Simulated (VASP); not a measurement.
# SnO2 (I4_1/amd) in VASP: further runs

SnO2 is run at these levels: r2SCAN; tasks: single point.

Everything below comes from runs of VASP 6.6.1. Logs are shortened: lines on timing, memory, paths and dates and some standing lists are left out, and cuts for length are marked.

### Step 1. The cell of the first run

The structure is tetragonal, space group I4_1/amd (No. 141). The conventional cell has a = 3.999 Å, b = 3.999 Å, c = 10.204 Å, α = 90.00°, β = 90.00°, γ = 90.00°. Sn (site symmetry -4m2) has 6 O at 2.05 to 2.08 Å within 2.7 Å. O (site symmetry 2mm) has 3 Sn at 2.05 to 2.08 Å and 2 O at 2.56 Å within 2.7 Å.

### Step 2. Single point, r2SCAN

POSCAR

```
SnO2
1.0
   -1.9995434671      1.9995434671      5.1020851544
    1.9995434671     -1.9995434671      5.1020851544
    1.9995434671      1.9995434671     -5.1020851544
Sn O
2 4
Direct
    0.7500000000      0.2500000000      0.5000000000
    0.0000000000      0.0000000000      0.0000000000
    0.7963663280      0.7963663280      0.0000000000
    0.9536336720      0.4536336720      0.5000000000
    0.2036336720      0.2036336720      0.0000000000
    0.5463663280      0.0463663280      0.5000000000
```

INCAR.step1

```
SYSTEM = SnO2
ALGO     = Normal         ! electronic algorithm
EDIFF    = 1E-4           ! SCF threshold, eV
ENCUT    = 520            ! plane-wave cutoff, eV
GGA      = PE             ! functional
ISMEAR   = 0              ! smearing method
LASPH    = .True.         ! aspherical terms in the spheres
LCHARG   = .False.        ! write CHGCAR
LREAL    = .False.        ! projectors in reciprocal space
LWAVE    = .True.         ! write WAVECAR
NBANDS   = 35             ! bands
NELM     = 80             ! most SCF steps
PREC     = Accurate       ! precision mode
SIGMA    = 0.02           ! smearing width, eV
```

INCAR.step2

```
SYSTEM = SnO2
ALGO     = Normal         ! electronic algorithm
EDIFF    = 1E-6           ! SCF threshold, eV
ENCUT    = 520            ! plane-wave cutoff, eV
ISIF     = 2              ! what is computed and relaxed
ISMEAR   = 0              ! smearing method
ISTART   = 1            
LASPH    = .True.         ! aspherical terms in the spheres
LCHARG   = .False.        ! write CHGCAR
LMIXTAU  = .True.       
LREAL    = .False.        ! projectors in reciprocal space
LWAVE    = .False.        ! write WAVECAR
METAGGA  = R2SCAN         ! meta-GGA
NBANDS   = 35             ! bands
NELM     = 80             ! most SCF steps
PREC     = Accurate       ! precision mode
SIGMA    = 0.02           ! smearing width, eV
```

KPOINTS

```
k-points
0
Gamma
  10 10 10
  0 0 0
```

Potentials or basis: VASP PAW PBE potentials, release 64 (Sn_d, O).

The run is started by

```console
cat potpaw_PBE.64/Sn_d/POTCAR potpaw_PBE.64/O/POTCAR > POTCAR
cp INCAR.step1 INCAR
mpirun -np 1 vasp_std > vasp.out
cp INCAR.step2 INCAR
mpirun -np 1 vasp_std > vasp.out
```

OUTCAR:

```text
SYSTEM = SnO2
   EDIFF = 1E-6
   ENCUT = 520
   ISIF = 2
   ISMEAR = 0
   ISTART = 1
   LASPH = .True.
   LREAL = .False.
   METAGGA = R2SCAN
   NELM = 80
   PREC = Accurate

 ion  position               nearest neighbor table
   1  0.750  0.250  0.500-   3 2.05   5 2.05   3 2.05   5 2.05   4 2.08   6 2.08   2 3.24   2 3.24
                             2 3.24   2 3.24
   2  0.000  0.000  0.000-   6 2.05   4 2.05   6 2.05   4 2.05   3 2.08   5 2.08   1 3.24   1 3.24
                             1 3.24   1 3.24
   3  0.796  0.796  0.000-   1 2.05   1 2.05   2 2.08
   4  0.954  0.454  0.500-   2 2.05   2 2.05   1 2.08
   5  0.204  0.204  0.000-   1 2.05   1 2.05   2 2.08
   6  0.546  0.046  0.500-   2 2.05   2 2.05   1 2.08

  LATTYP: Found a body centered tetragonal cell.
 ALAT       =     3.9990869342
 C/A-ratio  =     2.5516250276

  Lattice vectors:

 A1 = (  -1.9995434671,   1.9995434671,   5.1020851544)
 A2 = (   1.9995434671,  -1.9995434671,   5.1020851544)
 A3 = (   1.9995434671,   1.9995434671,  -5.1020851544)

Analysis of symmetry for initial positions (statically):
=====================================================================
 Subroutine PRICEL returns:
 Original cell was already a primitive cell.

 Routine SETGRP: Setting up the symmetry group for a
 body centered tetragonal supercell.

 Subroutine GETGRP returns: Found 16 space group operations
 (whereof  8 operations were pure point group operations)
 out of a pool of 16 trial point group operations.

The static configuration has the point symmetry D_2d.
 The point group associated with its full space group is D_4h.

Analysis of symmetry for dynamics (positions and initial velocities):
=====================================================================
 Subroutine PRICEL returns:
 Original cell was already a primitive cell.

 Routine SETGRP: Setting up the symmetry group for a
 body centered tetragonal supercell.

 Subroutine GETGRP returns: Found 16 space group operations
 (whereof  8 operations were pure point group operations)
 out of a pool of 16 trial point group operations.

The dynamic configuration has the point symmetry D_2d.
 The point group associated with its full space group is D_4h.

 Subroutine INISYM returns: Found 16 space group operations
 (whereof  8 operations are pure point group operations),
 and found     1 'primitive' translations

----------------------------------------------------------------------------------------

                                     Primitive cell

  volume of cell :      81.5961

  direct lattice vectors                    reciprocal lattice vectors
    -1.999543467  1.999543467  5.102085154     0.000000000  0.250057080  0.097999148
     1.999543467 -1.999543467  5.102085154     0.250057080  0.000000000  0.097999148
     1.999543467  1.999543467 -5.102085154     0.250057080  0.250057080  0.000000000

  length of vectors
     5.833319902  5.833319902  5.833319902     0.268574712  0.268574712  0.353634113

  position of ions in fractional coordinates (direct lattice)
     0.750000000  0.250000000  0.500000000
     0.000000000  0.000000000  0.000000000
     0.796366328  0.796366328  0.000000000
     0.953633672  0.453633672  0.500000000
     0.203633672  0.203633672  0.000000000
     0.546366328  0.046366328  0.500000000

  ion indices of the primitive-cell ions
   primitive index   ion index
                 1           1
                 2           2
                 3           3
                 4           4
                 5           5
                 6           6

----------------------------------------------------------------------------------------

 KPOINTS: k-points

Automatic generation of k-mesh.
 Grid dimensions read from file:
 generate k-points for:   10   10   10

 Generating k-lattice:

  Cartesian coordinates                     Fractional coordinates (reciprocal lattice)
     0.000000000  0.025005708  0.009799915     0.100000000 -0.000000000  0.000000000
     0.025005708  0.000000000  0.009799915    -0.000000000  0.100000000  0.000000000
     0.025005708  0.025005708  0.000000000     0.000000000  0.000000000  0.100000000

  Length of vectors
     0.026857471  0.026857471  0.035363411

  Shift w.r.t. Gamma in fractional coordinates (k-lattice)
     0.000000000  0.000000000  0.000000000

 Subroutine IBZKPT returns following result:
 ===========================================

 Found    102 irreducible k-points:

 Following reciprocal coordinates:
            Coordinates               Weight
  0.000000  0.000000  0.000000      1.000000
  0.100000 -0.000000  0.000000      8.000000
  0.200000 -0.000000  0.000000      8.000000
  0.300000  0.000000  0.000000      8.000000
  0.400000  0.000000  0.000000      8.000000
  0.500000  0.000000  0.000000      4.000000
[... 16 lines left out ...]
  0.300000  0.300000  0.000000      8.000000
  0.400000  0.300000  0.000000     16.000000
 [... further k-points ...]
   k-points           NKPTS =    102   k-points in BZ     NKDIM =    102   number of bands    NBANDS=     35
   number of dos      NEDOS =    301   number of ions     NIONS =      6
   total plane-waves  NPLWV = 110592
   dimension x,y,z NGX =    48 NGY =   48 NGZ =   48
   dimension x,y,z NGXF=    96 NGYF=   96 NGZF=   96
   ions per type =               2   4
   NGX,Y,Z   is equivalent  to a cutoff of  13.68, 13.68, 13.68 a.u.
   NGXF,Y,Z  is equivalent  to a cutoff of  27.36, 27.36, 27.36 a.u.
 SYSTEM =  SnO2
   PREC   = accura    normal or accurate (medium, high low for compatibility)
   ISTART =      1    job   : 0-new  1-cont  2-samecut
   ICHARG =      0    charge: 1-file 2-atom 10-const
   ISPIN  =      1    spin polarized calculation?
   LNONCOLLINEAR =      F non collinear calculations
   LSORBIT =      F    spin-orbit coupling
   LASPH  =      T    aspherical Exc in radial PAW
   ENCUT  =  520.0 eV  38.22 Ry    6.18 a.u.  10.85 10.85 10.85*2*pi/ulx,y,z
   NELM   =     80;   NELMIN=  2; NELMDL=  0     # of ELM steps
   EDIFF  = 0.1E-05   stopping-criterion for ELM
   LREAL  =      F    real-space projection
[... 7 lines left out ...]
   TEBEG  =    0.0;   TEEND  =   0.0 temperature during run
   PSTRESS=    0.0 pullay stress
   NELECT =      52.0000    total number of electrons
   NUPDOWN=      -1.0000    fix difference up-down
   EMIN   =  10.00;   EMAX   =-10.00  energy-range for DOS
   EFERMI =   0.00;   METHOD = LEGACY
   ISMEAR =     0;   SIGMA  =   0.02  broadening in eV -4-tet -1-fermi 0-gaus
   EFERMI_NEDOS =   21; number of points for ismear=-14 and -15
   IALGO  =     38    algorithm
   IMIX   =      4    mixing-type and parameters
     AMIX     =   0.40;   BMIX     =  1.00
     AMIX_MAG =   1.60;   BMIX_MAG =  1.00
  volume/ion in A,a.u.               =      13.60        91.77
  Fermi-wavevector in a.u.,A,eV,Ry     =   1.408811  2.662267 27.004152  1.984749
  Thomas-Fermi vector in A             =   2.530931
   LORBIT       =      0    0 simple, 1 ext, 2 COOP (PROOUT), +10 PAW based schemes
   METAGGA = R2SCAN    functional components
   LHFCALC =     F    Hartree Fock is set to
   AEXX    =    0.0000 exact exchange contribution
   IVDW    =     0    specifies the selected vdW correction
   LEPSILON=     F    determine dielectric tensor
   LRPA    =     F    only Hartree local field effects (RPA)
 non-spin polarized calculation
 Gauss-broadening in eV      SIGMA  =   0.02
  energy-cutoff  :      520.00
  volume of cell :       81.60
 maximum number of plane-waves:      2242
 NGX is ok and might be reduce to    48

 number of electron      52.0000004 magnetization

 Free energy of the ion-electron system (eV)
  ---------------------------------------------------
  ext. energy  EPLUGINS =         0.00000000
  ---------------------------------------------------
  free energy    TOTEN  =       -84.10615856 eV

  energy without entropy =      -84.10615856  energy(sigma->0) =      -84.10615856

 E-fermi :   3.8527     XC(G=0): -11.0737

 val. band max:        3.6605358475   @ k =   0.3000   0.3000   0.2000
 cond. band min:       6.0196524090   @ k =   0.0000   0.0000   0.0000
 fundamental gap:      2.3591165615
 Fermi energy:         3.8526922759

 k-point     1 :       0.0000    0.0000    0.0000
  band No.  band energies     occupation
      1     -17.3889      2.00000
      2     -17.3571      2.00000
      3     -17.1948      2.00000
      4     -16.5117      2.00000
      5     -16.3395      2.00000
      6     -16.3395      2.00000
[... 27 lines left out ...]
     34      16.8028      0.00000
     35      17.1264      0.00000

 k-point     2 :       0.1000   -0.0000    0.0000
  band No.  band energies     occupation
      1     -17.4094      2.00000
      2     -17.2956      2.00000
      3     -17.1798      2.00000
      4     -16.5173      2.00000
      5     -16.3419      2.00000
      6     -16.3380      2.00000
[... 27 lines left out ...]
     34      16.4632      0.00000
     35      16.9421      0.00000

 k-point     3 :       0.2000   -0.0000    0.0000
  band No.  band energies     occupation
      1     -17.4124      2.00000
      2     -17.2166      2.00000
      3     -17.1049      2.00000
      4     -16.5320      2.00000
      5     -16.3478      2.00000
      6     -16.3356      2.00000
[... 27 lines left out ...]
     34      16.1290      0.00000
     35      16.5275      0.00000

 k-point     4 :       0.3000    0.0000    0.0000
  band No.  band energies     occupation
      1     -17.4065      2.00000
      2     -17.1705      2.00000
      3     -16.9618      2.00000
      4     -16.5510      2.00000
      5     -16.3547      2.00000
      6     -16.3348      2.00000
[... 27 lines left out ...]
     34      16.1460      0.00000
     35      16.3289      0.00000

 k-point     5 :       0.4000    0.0000    0.0000
  band No.  band energies     occupation
      1     -17.4021      2.00000
      2     -17.1393      2.00000
      3     -16.8311      2.00000
      4     -16.5679      2.00000
      5     -16.3598      2.00000
      6     -16.3323      2.00000
[... 638 lines left out ...]
 k-point    22 :      -0.2000    0.2000    0.0000
  band No.  band energies     occupation
      1     -17.2993      2.00000
      2     -17.1568      2.00000
      3     -17.0063      2.00000
      4     -16.6382      2.00000
      5     -16.3530      2.00000
      6     -16.3144      2.00000
[... 27 lines left out ...]
     34      15.9316      0.00000
     35      16.3665      0.00000

 k-point    23 :       0.3000    0.3000    0.0000
  band No.  band energies     occupation
      1     -17.2548      2.00000
      2     -17.1027      2.00000
      3     -16.7390      2.00000
      4     -16.4471      2.00000
      5     -16.4161      2.00000
      6     -16.2925      2.00000
[... 27 lines left out ...]
     34      15.8855      0.00000
     35      16.9651      0.00000

 k-point    24 :       0.4000    0.3000    0.0000
  band No.  band energies     occupation
      1     -17.1923      2.00000
      2     -17.0461      2.00000
      3     -16.6656      2.00000
      4     -16.4592      2.00000
      5     -16.4230      2.00000
      6     -16.2730      2.00000
[... 27 lines left out ...]
     34      15.9141      0.00000
     35      17.2710      0.00000

 [... further k-points ...]

------------------------ aborting loop because EDIFF is reached ----------------------------------------

  FORCE on cell =-STRESS in cart. coord.  units (eV):
  Direction    XX          YY          ZZ          XY          YZ          ZX
  --------------------------------------------------------------------------------------
  -------------------------------------------------------------------------------------
  Total        0.4433779      0.4433779      0.6620791      0.0000000      0.0000000      0.0000000
  in kB        8.7059307      8.7059307     13.0002317      0.0000000      0.0000000      0.0000000
  external PRESSURE =      10.1373644 kB  Pullay stress =       0.0000000 kB

 VOLUME and BASIS-vectors are now :
 -----------------------------------------------------------------------------
  energy-cutoff  :      520.00
  volume of cell :       81.60
      direct lattice vectors                 reciprocal lattice vectors
    -1.999543467  1.999543467  5.102085154     0.000000000  0.250057080  0.097999148
     1.999543467 -1.999543467  5.102085154     0.250057080  0.000000000  0.097999148
     1.999543467  1.999543467 -5.102085154     0.250057080  0.250057080  0.000000000

 POSITION                                       TOTAL-FORCE (eV/Angst)
 -----------------------------------------------------------------------------------
      0.00000      1.99954      2.55104        -0.000000     -0.000000      0.000000
      0.00000      0.00000      0.00000        -0.000000     -0.000000      0.000000
      0.00000      0.00000      8.12626         0.000000     -0.000000     -0.043748
      0.00000      1.99954      4.62896        -0.000000      0.000000      0.043748
      0.00000      0.00000      2.07791         0.000000     -0.000000      0.043748
      0.00000      1.99954      0.47313        -0.000000      0.000000     -0.043748
 -----------------------------------------------------------------------------------
    total drift:                               -0.000000     -0.000000      0.000000

  FREE ENERGIE OF THE ION-ELECTRON SYSTEM (eV)
  ---------------------------------------------------
  free  energy   TOTEN  =       -84.1061585559 eV

  energy  without entropy=      -84.1061585559  energy(sigma->0) =      -84.10615856
```

Wall time 36 min (1 thread of Intel Xeon Platinum 8259CL at 2.50GHz (Skylake/Cascade Lake), shared host); peak memory 0.49 GiB.

What came out:

| Item | Value |
| --- | --- |
| Free energy | -84.1062 eV |
| Pressure | 1.0 GPa |
| Largest force | 0.044 eV/Å |
| Band gap on the k mesh | 2.36 eV (least direct gap 2.77 eV) |

Forces on the atoms (eV/Å):
```
Sn   0.000  0.000  0.000
Sn   0.000  0.000  0.000
O    0.000  0.000 -0.044
O    0.000  0.000  0.044
O    0.000  0.000  0.044
O    0.000  0.000 -0.044
```

Levels at points of the mesh, in eV from the valence-band top:
| k point | band 23 | band 24 | band 25 | band 26 | band 27 | band 28 | band 29 | band 30 |
| --- | --- | --- | --- | --- | --- | --- | --- | --- |
| (0.00, 0.00, 0.00) | -0.67 | -0.67 | -0.41 | -0.41 | 2.36 | 6.40 | 9.99 | 10.65 |
| (0.50, 0.00, 0.00) | -0.80 | -0.79 | -0.58 | -0.35 | 5.77 | 7.11 | 8.66 | 9.48 |
| (0.50, 0.50, 0.00) | -0.77 | -0.77 | -0.04 | -0.04 | 8.24 | 8.24 | 8.51 | 8.51 |
| (0.50, 0.50, 0.50) | -1.04 | -1.04 | -0.30 | -0.30 | 5.04 | 5.04 | 8.32 | 8.32 |

Caveat: the PAW data sets were made with another functional, which shifts forces and pressure a little; spin-orbit coupling is left out, which moves the levels of the heavy elements. A k mesh can miss the band edges.

### Step 3. Single point, r2SCAN

POSCAR is that of step 2.

INCAR.step1

```
  PREC = Accurate
  ENCUT = 520
  ISMEAR = 0
  SIGMA = 0.02
  LREAL = F
  LASPH = T
  NELM = 60
  NBANDS = 35
  GGA = PE
  ALGO = Normal
  EDIFF = 1E-4
  LWAVE = T
  LCHARG = F
```

INCAR.step2

```
  PREC = Accurate
  ENCUT = 520
  EDIFF = 1E-6
  ISMEAR = 0
  SIGMA = 0.02
  LREAL = F
  LASPH = T
  NELM = 60
  ALGO = Normal
  ISIF = 2
  LWAVE = F
  LCHARG = F
  METAGGA = R2SCAN
  LMIXTAU = T
  NBANDS = 35
  ISTART = 1
```

KPOINTS

```
Automatic mesh
0
Gamma
  10 10 10
```

Potentials or basis: VASP PAW PBE potentials, release 64 (Sn_d, O).

The run is started by

```console
cat potpaw_PBE.64/Sn_d/POTCAR potpaw_PBE.64/O/POTCAR > POTCAR
cp INCAR.step1 INCAR
mpirun -np 1 vasp_std > vasp.out
cp INCAR.step2 INCAR
mpirun -np 1 vasp_std > vasp.out
```

Run time: 32 min. Hardware: 1 thread of Intel Xeon Platinum 8259CL at 2.50GHz (Skylake/Cascade Lake), shared host; peak memory 0.49 GiB.

The run converged. Its results:

```yaml
Free_energy: -84.1062 eV
Pressure: 1.0 GPa
Largest_force: 0.044 eV/Å
Band_gap_on_the_k_mesh: 2.36 eV (least direct gap 2.77 eV)
```

Forces in eV/Å, atoms in the order of the input:
```
Sn   0.000  0.000  0.000
Sn   0.000  0.000  0.000
O    0.000  0.000 -0.044
O    0.000  0.000  0.044
O    0.000  0.000  0.044
O    0.000  0.000 -0.044
```

Stress tensor (GPa, compression positive):
```
0.87 0.00 0.00
0.00 0.87 0.00
0.00 0.00 1.30
```

Levels at points of the mesh, in eV from the valence-band top:
| k point | band 23 | band 24 | band 25 | band 26 | band 27 | band 28 | band 29 | band 30 |
| --- | --- | --- | --- | --- | --- | --- | --- | --- |
| (0.00, 0.00, 0.00) | -0.67 | -0.67 | -0.41 | -0.41 | 2.36 | 6.40 | 9.99 | 10.65 |
| (0.50, 0.00, 0.00) | -0.80 | -0.79 | -0.58 | -0.35 | 5.77 | 7.11 | 8.66 | 9.48 |
| (0.50, 0.50, 0.00) | -0.77 | -0.77 | -0.04 | -0.04 | 8.24 | 8.24 | 8.51 | 8.51 |
| (0.50, 0.50, 0.50) | -1.04 | -1.04 | -0.30 | -0.30 | 5.04 | 5.04 | 8.32 | 8.32 |

Caveat: the PAW data sets were made with another functional, which shifts forces and pressure a little; spin-orbit coupling is left out, which moves the levels of the heavy elements. A k mesh can miss the band edges.
